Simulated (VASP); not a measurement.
# Al4B3P (P3m1) in VASP: relaxation of cell and atoms with PBE

Aim: the relaxation of cell and atoms of Al4B3P with PBE.

Everything below comes from runs of VASP 6.6.1. Logs are shortened: lines on timing, memory, paths and dates and some standing lists are left out, and cuts for length are marked.

### 1 The cell of the first run

Symmetry: P3m1, No. 156, trigonal system. Conventional cell: a = 3.100 Å, b = 3.100 Å, c = 12.000 Å, α = 90.00°, β = 90.00°, γ = 120.00°. Al (site symmetry 3m) has 9 B at 2.20 to 2.43 Å within 2.9 Å. Within 2.9 Å of Al (site symmetry 3m) lie 3 B at 2.20 Å and 3 P at 2.49 Å. Al (site symmetry 3m) has 6 B at 2.43 Å and 10 Al at 3.10 to 3.29 Å within 3.3 Å. Within 3.3 Å of Al (site symmetry 3m) lie 3 P at 2.50 Å and 9 Al at 3.10 to 3.24 Å. Within 3.1 Å of B (site symmetry 3m) lie 6 Al at 2.20 Å and 7 B at 2.92 to 3.10 Å. B (site symmetry 3m) has 3 B at 1.79 Å and 6 Al at 2.43 Å within 2.5 Å. B (site symmetry 3m) has 3 B at 1.79 Å and 6 Al at 2.43 Å within 2.5 Å. P (site symmetry 3m) has 6 Al at 2.49 to 2.50 Å and 6 P at 3.10 Å within 3.3 Å.

### 2 Relaxation of cell and atoms, PBE

Input file INCAR:

```
SYSTEM = Al4B3P
PREC = Accurate ; ENCUT = 500
EDIFF = 1E-7 ; ISMEAR = 0
SIGMA = 0.2 ; LREAL = .False.
LASPH = .True. ; NELM = 120
ALGO = Normal ; ISIF = 3
LWAVE = .False. ; LCHARG = .False.
GGA = PE ; IBRION = 2
NSW = 36 ; EDIFFG = -0.08
GGA_COMPAT = .False. ; NELMIN = 4
```

Input file KPOINTS:

```
regular mesh
0
Gamma
  6 6 2
  0 0 0
```

Input file POSCAR:

```
Al4B3P
1.0
    3.1000000000      0.0000000000      0.0000000000
   -1.5500000000      2.6846787500      0.0000000000
    0.0000000000      0.0000000000     12.0000000000
Al B P
4 3 1
Direct
    0.0000000000      0.0000000000      0.2740000000
    0.6666666700      0.3333333300      0.4860000000
    0.0000000000      0.0000000000      0.0000000000
    0.3333333300      0.6666666700      0.7750000000
    0.3333333300      0.6666666700      0.3800000000
    0.3333333300      0.6666666700      0.1370000000
    0.6666666700      0.3333333300      0.1370000000
    0.0000000000      0.0000000000      0.6300000000
```

Potentials or basis: VASP PAW PBE potentials, release 64 (Al, B, P).

Launch:

```bash
cat potpaw_PBE.64/Al/POTCAR potpaw_PBE.64/B/POTCAR potpaw_PBE.64/P/POTCAR > POTCAR
mpirun -np 1 vasp_std > vasp.out
```

OUTCAR:

```text
SYSTEM = Al4B3P
   PREC = Accurate
   ENCUT = 500
   EDIFF = 1E-7
   ISMEAR = 0
   LREAL = .False.
   LASPH = .True.
   NELM = 120
   ISIF = 3
   GGA = PE
   IBRION = 2
   NSW = 36
   EDIFFG = -0.08
   NELMIN = 4

 ion  position               nearest neighbor table
   1  0.000  0.000  0.274-   5 2.20   5 2.20   5 2.20   7 2.43   6 2.43   7 2.43   6 2.43   7 2.43
                             6 2.43   2 3.11   2 3.11   2 3.11   3 3.29
   2  0.667  0.333  0.486-   5 2.20   5 2.20   5 2.20   8 2.49   8 2.49   8 2.49   1 3.11   1 3.11
                             1 3.11
   3  0.000  0.000  0.000-   6 2.43   7 2.43   6 2.43   7 2.43   7 2.43   6 2.43   4 3.24   4 3.24
                             4 3.24   1 3.29
   4  0.333  0.667  0.775-   8 2.50   8 2.50   8 2.50   3 3.24   3 3.24   3 3.24
   5  0.333  0.667  0.380-   2 2.20   2 2.20   1 2.20   1 2.20   1 2.20   2 2.20
   6  0.333  0.667  0.137-   7 1.79   7 1.79   7 1.79   1 2.43   3 2.43   3 2.43   1 2.43   3 2.43
                             1 2.43
   7  0.667  0.333  0.137-   6 1.79   6 1.79   6 1.79   1 2.43   3 2.43   1 2.43   3 2.43   1 2.43
                             3 2.43
   8  0.000  0.000  0.630-   2 2.49   2 2.49   2 2.49   4 2.50   4 2.50   4 2.50

  LATTYP: Found a hexagonal cell.
 ALAT       =     3.1000000000
 C/A-ratio  =     3.8709677419

  Lattice vectors:

 A1 = (   3.1000000000,   0.0000000000,   0.0000000000)
 A2 = (  -1.5500000000,   2.6846787500,   0.0000000000)
 A3 = (   0.0000000000,   0.0000000000,  12.0000000000)

Analysis of symmetry for initial positions (statically):
=====================================================================
 Subroutine PRICEL returns:
 Original cell was already a primitive cell.

 Routine SETGRP: Setting up the symmetry group for a
 hexagonal supercell.

 Subroutine GETGRP returns: Found  6 space group operations
 (whereof  6 operations were pure point group operations)
 out of a pool of 24 trial point group operations.

The static configuration has the point symmetry C_3v.

Analysis of symmetry for dynamics (positions and initial velocities):
=====================================================================
 Subroutine PRICEL returns:
 Original cell was already a primitive cell.

 Routine SETGRP: Setting up the symmetry group for a
 hexagonal supercell.

 Subroutine GETGRP returns: Found  6 space group operations
 (whereof  6 operations were pure point group operations)
 out of a pool of 24 trial point group operations.

The dynamic configuration has the point symmetry C_3v.

 Subroutine INISYM returns: Found  6 space group operations
 (whereof  6 operations are pure point group operations),
 and found     1 'primitive' translations

[... 102 lines left out ...]
   ISYM   =      2    0-nonsym 1-usesym 2-fastsym
   POTIM  = 0.5000    time-step for ionic-motion
   TEBEG  =    0.0;   TEEND  =   0.0 temperature during run
   PSTRESS=    0.0 pullay stress
   NELECT =      26.0000    total number of electrons
   NUPDOWN=      -1.0000    fix difference up-down
   EMIN   =  10.00;   EMAX   =-10.00  energy-range for DOS
   EFERMI =   0.00;   METHOD = LEGACY
   ISMEAR =     0;   SIGMA  =   0.20  broadening in eV -4-tet -1-fermi 0-gaus
   EFERMI_NEDOS =   21; number of points for ismear=-14 and -15
   IALGO  =     38    algorithm
   IMIX   =      4    mixing-type and parameters
     AMIX     =   0.40;   BMIX     =  1.00
     AMIX_MAG =   1.60;   BMIX_MAG =  1.00
  volume/ion in A,a.u.               =      12.48        84.24
  Fermi-wavevector in a.u.,A,eV,Ry     =   1.045332  1.975391 14.867341  1.092719
  Thomas-Fermi vector in A             =   2.180123
   LORBIT       =      0    0 simple, 1 ext, 2 COOP (PROOUT), +10 PAW based schemes
   GGA     = PE    functional components
   LHFCALC =     F    Hartree Fock is set to
   AEXX    =    0.0000 exact exchange contribution
   IVDW    =     0    specifies the selected vdW correction
   LEPSILON=     F    determine dielectric tensor
   LRPA    =     F    only Hartree local field effects (RPA)
 conjugate gradient relaxation of ions
 non-spin polarized calculation
 Gauss-broadening in eV      SIGMA  =   0.20
  energy-cutoff  :      500.00
  volume of cell :       99.87
 maximum number of plane-waves:      2554
 NGX is ok and might be reduce to    24
   NGX = 11   NGY = 11   NGZ = 43

--------------------------------------- Ionic step        1  -------------------------------------------

 number of electron      26.0000000 magnetization

 Free energy of the ion-electron system (eV)
  ---------------------------------------------------
  ext. energy  EPLUGINS =         0.00000000
  ---------------------------------------------------
  free energy    TOTEN  =       -38.94556415 eV

  energy without entropy =      -38.89158028  energy(sigma->0) =      -38.91857222

------------------------ aborting loop because EDIFF is reached ----------------------------------------

  FORCE on cell =-STRESS in cart. coord.  units (eV):
  Direction    XX          YY          ZZ          XY          YZ          ZX
  --------------------------------------------------------------------------------------
  -------------------------------------------------------------------------------------
  Total       -0.1345160     -0.1345160      0.8593135     -0.0000000      0.0000000      0.0000000
  in kB       -2.1579887     -2.1579887     13.7856401     -0.0000000      0.0000000      0.0000000
  external PRESSURE =       3.1565543 kB  Pullay stress =       0.0000000 kB
[... 107 lines left out ...]
  FREE ENERGIE OF THE ION-ELECTRON SYSTEM (eV)
  ---------------------------------------------------
  free  energy   TOTEN  =       -39.1202854957 eV

  energy  without entropy=      -39.0512120701  energy(sigma->0) =      -39.08574878

[... ionic steps 4 to 14 ...]

--------------------------------------- Ionic step       15  -------------------------------------------

 number of electron      26.0000000 magnetization

------------------------ aborting loop because EDIFF is reached ----------------------------------------
[... 79 lines left out ...]
--------------------------------------- Ionic step       17  -------------------------------------------

 number of electron      26.0000000 magnetization

 Free energy of the ion-electron system (eV)
  ---------------------------------------------------
  ext. energy  EPLUGINS =         0.00000000
  ---------------------------------------------------
  free energy    TOTEN  =       -39.45929114 eV

  energy without entropy =      -39.41275208  energy(sigma->0) =      -39.43602161

 E-fermi :   8.3287     XC(G=0): -10.9075

 val. band max:        8.1849569033   @ k =   0.5000   0.0000   0.0000
 cond. band min:       8.4049599527   @ k =   0.3333   0.1667   0.0000
 fundamental gap:      0.2200030494
 Fermi energy:         8.3286686312

 k-point     1 :       0.0000    0.0000    0.0000
  band No.  band energies     occupation
      1      -5.6521      2.00000
      2      -5.3734      2.00000
      3      -3.1480      2.00000
      4      -0.5346      2.00000
      5      -0.2776      2.00000
      6       3.8071      2.00000
[... 318 lines left out ...]
  FREE ENERGIE OF THE ION-ELECTRON SYSTEM (eV)
  ---------------------------------------------------
  free  energy   TOTEN  =       -39.4592911370 eV

  energy  without entropy=      -39.4127520824  energy(sigma->0) =      -39.43602161

 reached required accuracy - stopping structural energy minimisation
```

OSZICAR:

```text
N       E                     dE             d eps       ncg     rms          rms(c)
DAV:   1     0.586921095630E+02    0.58692E+02   -0.10263E+04   504   0.116E+03
DAV:   2    -0.381490797643E+02   -0.96841E+02   -0.93921E+02   690   0.181E+02
DAV:   3    -0.432074602741E+02   -0.50584E+01   -0.50100E+01   650   0.418E+01
[... 189 lines left out ...]
DAV:   3    -0.394593336731E+02    0.54194E-03   -0.63764E-03   604   0.336E-01    0.585E-02
DAV:   4    -0.394593017376E+02    0.31935E-04   -0.59694E-04   586   0.139E-01    0.395E-02
DAV:   5    -0.394592916678E+02    0.10070E-04   -0.61420E-05   618   0.496E-02    0.194E-02
DAV:   6    -0.394592910581E+02    0.60962E-06   -0.13170E-05   620   0.203E-02    0.423E-03
DAV:   7    -0.394592911370E+02   -0.78828E-07   -0.80508E-07   564   0.562E-03
  17 F= -.39459291E+02 E0= -.39436022E+02  d E =-.255503E-02
```

Wall time 5.8 min (1 thread of Intel Xeon 8481C, shared host); peak memory 0.23 GiB.

What came out:

```yaml
Free_energy: -39.4593 eV
Relaxed_volume: 12.13 Å³/atom
Relaxed_cell: a = 3.105 Å, b = 3.105 Å, c = 11.625 Å, α = 90.00°, β = 90.00°, γ = 120.00°
Space_group_after_relaxing_to_0.1_Å: P3m1 (No. 156)
Energy_gained_by_relaxing: 64.2 meV/atom
Ionic_steps: 17
Pressure_after_relaxing: 0.0 GPa
Largest_force_after_relaxing: 0.070 eV/Å
Band_gap_on_the_k_mesh: zero (bands 13 and 14 overlap by 3.99 eV)
```

Forces on the atoms (eV/Å):
```
Al   0.000  0.000  0.018
Al   0.000  0.000 -0.059
Al   0.000  0.000  0.013
Al   0.000  0.000  0.050
B    0.000  0.000 -0.020
B    0.000  0.000 -0.057
B    0.000  0.000 -0.015
P    0.000  0.000  0.070
```

Step by step:
```
step  energy change (eV)  largest force (eV/Å)  pressure (GPa)  volume (Å³)
   1              0.0000                0.8482            0.32        99.87
   2             -0.1053                0.6299           -0.70       100.22
   3             -0.1747                0.5157           -1.91       100.79
   4             -0.2761                0.4802           -0.46        98.85
   5             -0.3705                0.6386            6.22        93.12
   6             -0.3975                0.5452            2.86        95.56
   7             -0.4038                0.5708            3.74        94.86
   8             -0.4511                0.4536            2.64        95.41
   9             -0.4551                0.4083            2.25        95.63
  10             -0.4805                0.3304            0.62        96.81
  11             -0.4894                0.2534           -1.00        98.09
  12             -0.4964                0.2247           -0.54        97.74
  13             -0.5005                0.1808            0.18        97.22
  14             -0.5046                0.1448            0.12        97.20
  15             -0.5111                0.1236           -0.02        97.15
  16             -0.5112                0.1208           -0.04        97.14
  17             -0.5137                0.0695           -0.01        97.06
```

Final structure:
```cif
data_structure
_symmetry_space_group_name_H-M 'P 1'
_symmetry_Int_Tables_number 1
_cell_length_a 3.1050
_cell_length_b 3.1050
_cell_length_c 11.6253
_cell_angle_alpha 90.000
_cell_angle_beta 90.000
_cell_angle_gamma 120.000
_cell_volume 97.06
loop_
_atom_site_label
_atom_site_type_symbol
_atom_site_fract_x
_atom_site_fract_y
_atom_site_fract_z
_atom_site_occupancy
Al1 Al 0.00000 0.00000 0.27363 1
Al2 Al 0.66667 0.33333 0.49638 1
Al3 Al 0.00000 0.00000 0.98162 1
Al4 Al 0.33333 0.66667 0.79551 1
B1 B 0.33333 0.66667 0.38661 1
B2 B 0.33333 0.66667 0.11624 1
B3 B 0.66667 0.33333 0.11874 1
P1 P 0.00000 0.00000 0.65028 1
```

Levels at points of the mesh, in eV from the Fermi level:
```
           k point  band 11  band 12  band 13  band 14  band 15  band 16
(0.00, 0.00, 0.00)     1.99     2.14     2.43     2.43     4.03     4.03
(0.50, 0.00, 0.00)    -3.27    -0.59    -0.45    -0.14     0.30     0.92
(0.00, 0.00, 0.50)     1.99     1.99     2.43     2.43     4.03     4.03
(0.50, 0.00, 0.50)    -2.27    -1.95    -0.97    -0.60     0.32     1.64
```

Caveat: the k points lie up to 0.39 Å⁻¹ apart in the final cell, too coarse for converged energies and pressures of a metal; the relaxation stopped at a loose force limit of 0.08 eV/Å, so its end isn't a converged minimum.

The gap in the log of VASP goes by the Fermi energy; the results here count the filled bands.